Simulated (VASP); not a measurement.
Write the native input for VASP 6.6.1 that does the following.

- Task: relaxation of cell and atoms
- Functional: PBEsol
- Potentials or basis: VASP PAW PBE potentials, release 64 (Si, O)
- Cutoff: 600 eV
- k mesh: 6 × 6 × 4
- Occupations: fermi-dirac, width 0.03 eV
- Spin: no spin polarisation
- Dipole correction: no
- Further INCAR settings: ALGO = Normal; EDIFF = 1e-07; IBRION = 2; EDIFFG = -0.01; NSW = 100; ISIF = 3

The structure of SiO2 lies in POSCAR:

```
SiO2
1.0
    4.9149661767      0.0000000000      0.0000000000
   -2.4574830884      4.2564855678      0.0000000000
    0.0000000000      0.0000000000      5.4313011400
Si O
3 6
Direct
    0.5310885900      0.5310885900      0.0000000000
    0.0000000000      0.4689114100      0.6666666700
    0.4689114100      0.0000000000      0.3333333300
    0.2692231100      0.4133942900      0.7848909800
    0.5866057100      0.8558288200      0.1182243100
    0.1441711800      0.7307768900      0.4515576500
    0.4133942900      0.2692231100      0.2151090200
    0.7307768900      0.1441711800      0.5484423500
    0.8558288200      0.5866057100      0.8817756900
```

One way to write it, as run:

INCAR

```
SYSTEM = SiO2
PREC     = Accurate       ! precision mode
ENCUT    = 600            ! plane-wave cutoff, eV
EDIFF    = 1E-7           ! SCF threshold, eV
ISMEAR   = -1             ! smearing method
SIGMA    = 0.03           ! smearing width, eV
LREAL    = .FALSE.        ! projectors in reciprocal space
LASPH    = .TRUE.         ! aspherical terms in the spheres
NELM     = 120            ! most SCF steps
ALGO     = Normal         ! electronic algorithm
ISIF     = 3              ! what is computed and relaxed
LWAVE    = .FALSE.        ! write WAVECAR
LCHARG   = .FALSE.        ! write CHGCAR
GGA      = PS             ! functional
IBRION   = 2              ! ionic algorithm
NSW      = 100            ! ionic steps
EDIFFG   = -0.01          ! ionic threshold
GGA_COMPAT= .FALSE.      
NELMIN   = 4
```

KPOINTS

```
Automatic mesh
0
G
  6 6 4
  0 0 0
```

Potentials or basis: VASP PAW PBE potentials, release 64 (Si, O).

Launch:

```console
$ cat potpaw_PBE.64/Si/POTCAR potpaw_PBE.64/O/POTCAR > POTCAR
$ mpirun -np 1 vasp_std > vasp.out
```

It gave:

```
Relaxed volume                        : 12.79 Å³/atom
Relaxed cell                          : a = 4.943 Å, b = 4.943 Å, c = 5.441 Å, α = 90.00°, β = 90.00°, γ = 120.00°
Space group after relaxing (to 0.1 Å) : P3_121 (No. 152)
Energy gained by relaxing             : 1.9 meV/atom
Ionic steps                           : 6
Pressure after relaxing               : 0.1 GPa
Largest force after relaxing          : 0.005 eV/Å
Band gap on the k mesh                : 5.72 eV (least direct gap 6.03 eV)
```

Caveat: the PAW data sets were made with another functional, which shifts forces and pressure a little.

It took 8.7 min on 1 thread of Oxide Virtual Turin-like Processor (shared host), peak memory 0.27 GiB.
